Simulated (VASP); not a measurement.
B3C2, 5 atoms in the cell. It takes space group R32 (No. 155, trigonal). The conventional cell has a = 4.942 Å, b = 4.942 Å, c = 5.942 Å, α = 90.00°, β = 90.00°, γ = 120.00°. B (site symmetry 2) has 4 C at 1.95 to 1.96 Å and 4 B at 2.11 Å within 2.6 Å. C (site symmetry 3) has 6 B at 1.95 to 1.96 Å within 2.6 Å. The cell was generated, and may not be a known phase.

| Property | Result |
| --- | --- |
| Program | VASP 6.6.1 |
| Task | relaxation of cell and atoms |
| Functional | PBE |
| Potentials or basis | VASP PAW PBE potentials, release 64 (B, C) |
| Cutoff | 600 eV |
| k mesh | 5 × 5 × 5 |
| Occupations | gaussian, width 0.2 eV |
| Spin | no spin polarisation |
| Dipole correction | no |
| Further INCAR settings | ALGO = Normal; EDIFF = 1e-07; IBRION = 2; EDIFFG = -0.08; NSW = 36; ISIF = 3 |

Potentials or basis: VASP PAW PBE potentials, release 64 (B, C).

Command:

```bash
$ cat potpaw_PBE.64/B/POTCAR potpaw_PBE.64/C/POTCAR > POTCAR
$ mpirun -np 1 vasp_std > vasp.out
```

Hardware: 1 thread of Intel(R) Xeon(R) Processor (Emerald Rapids), on a shared host.

Question: Estimate the wall time of this run.

Answer: Run time: 67 s on 1 thread of Intel(R) Xeon(R) Processor (Emerald Rapids) (shared host), peak memory 0.15 GiB. Counts: scf iterations 86, k points 19, ion steps 10.
